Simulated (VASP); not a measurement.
H18CO10: single point with r2SCAN+D3(BJ)

The system is H18CO10.

```
CELL_PARAMETERS angstrom
7.33042 0.00000 0.00000
0.00000 7.33042 0.00000
0.00000 0.00000 7.33042
ATOMIC_POSITIONS crystal
O 0.44828 0.73599 0.32518
O 0.08924 0.62696 0.27597
O 0.09568 0.42521 0.91332
O 0.77225 0.77964 0.09747
O 0.79192 0.03162 0.45176
O 0.55544 0.32406 0.56669
O 0.80339 0.56991 0.72080
O 0.98561 0.15857 0.14777
O 0.11114 0.10473 0.63432
O 0.19062 0.90561 0.85868
H 0.42145 0.79937 0.43807
H 0.32639 0.69142 0.29391
H 0.07857 0.49855 0.31109
H 0.96960 0.66545 0.22124
H 0.14373 0.52769 0.99232
H 0.00924 0.47059 0.82297
H 0.67456 0.78944 0.19011
H 0.82560 0.89775 0.07559
H 0.85684 0.09063 0.35006
H 0.77301 0.90819 0.42385
H 0.62312 0.22205 0.51243
H 0.50514 0.41399 0.48291
H 0.71675 0.47516 0.69075
H 0.75243 0.60134 0.83627
H 0.01857 0.24870 0.05404
H 0.08899 0.08241 0.16253
H 0.99428 0.03592 0.61777
H 0.30884 0.15421 0.79297
C 0.21150 0.04421 0.76226
```

| Quantity | Value |
| --- | --- |
| Program | VASP 6.6.1 |
| Task | single point |
| Functional | r2SCAN |
| Dispersion | D3(BJ) |
| Potentials or basis | VASP PAW PBE potentials, release 64 (O, H, C) |
| Cutoff | 580 eV |
| k mesh | 1 × 1 × 1 |
| Occupations | fermi-dirac, width 0.05 eV |
| Spin | no spin polarisation |

| Item | Value |
| --- | --- |
| Pressure | -1.1 GPa |
| Largest force | 4.087 eV/Å |
| Dispersion energy per atom | -0.013 eV |

Forces on the atoms (eV/Å):
```
O   -0.097  0.034  0.548
O   -0.679 -0.374 -0.275
O    1.032  0.532  1.443
O   -0.173 -0.631  0.774
O    0.337  1.825  0.556
O   -0.027  0.105  0.533
O    0.114 -0.178 -0.049
O   -0.929  0.108  0.342
O   -2.541 -0.002 -2.159
O    0.078  1.321 -1.430
H    0.303  0.006 -0.051
H   -0.057  0.063 -0.411
H   -0.249  0.665 -0.154
H    0.864 -0.340  0.266
H   -1.007 -1.156 -1.381
H   -0.155  0.555  0.061
H    0.163  0.049 -0.850
H   -0.075  0.399  0.012
H   -0.138 -0.274 -0.088
H   -0.149 -1.424 -0.381
H   -0.379  0.574 -0.353
H    0.493 -0.714 -0.168
H   -0.229 -0.689 -1.014
H    0.140  0.964  1.014
H    0.061  0.422 -0.219
H    0.890 -0.569 -0.088
H    0.530  0.204 -0.277
H    0.670 -0.482  0.022
C    1.210 -0.991  3.776
```

Stress tensor (GPa, compression positive):
```
-0.91 -0.26  0.94
-0.26 -2.02  0.97
 0.94  0.97 -0.46
```

Levels at points of the mesh, in eV from the Fermi level:
| k point | band 37 | band 38 | band 39 | band 40 | band 41 | band 42 | band 43 | band 44 | band 45 | band 46 |
| --- | --- | --- | --- | --- | --- | --- | --- | --- | --- | --- |
| (0.00, 0.00, 0.00) | -2.48 | -2.30 | -2.17 | -1.85 | -1.19 | 3.58 | 4.50 | 6.32 | 6.41 | 6.47 |

Run time: 2.7 min on 1 thread of Intel(R) Xeon(R) Platinum 8375C CPU @ 2.90GHz (Ice Lake) (shared host), peak memory 0.54 GiB.

Caveat: the k points lie up to 0.86 Å⁻¹ apart, too coarse for converged energies, forces and pressures; the PAW data sets were made with another functional, which shifts forces and pressure a little.
